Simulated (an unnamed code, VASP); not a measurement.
Two plane-wave programs on W

```
W
1.0
     4.55114    0.00000    0.00000
    -2.27557    3.94140    0.00000
     0.00000    0.00000    2.53090
W
3
Direct
  0.00000 0.00000 0.00000
  0.33333 0.66667 0.50000
  0.66667 0.33333 0.50000
```

Alike in both runs: task single point; functional LDA; k mesh 9 × 9 × 14; occupations fermi-dirac, width 0.1 eV; no spin polarisation.

|  | VASP | unnamed code |
| --- | --- | --- |
| version | VASP 6.6.1 | unnamed code |
| potentials or method | VASP PAW LDA potentials, release 64 (W_sv), cutoff 520 eV | plane waves (420 eV) with PAW, scalar-relativistic |
| valence electrons in the cell | 42 | 42 |

The unnamed code gave:

| Item | Value |
| --- | --- |
| pressure (GPa) | 13.9 |
| traceless stress, the component that is largest in VASP (GPa) | -0.24 |

Question: Which values does VASP return?

Answer: Pressure (GPa): 16.2; traceless stress, the component that is largest in VASP (GPa): 0.42.

LDA's correlation is that of Perdew and Zunger in VASP and of Perdew and Wang (1992) in the unnamed code.

Neither program's run includes spin-orbit coupling.
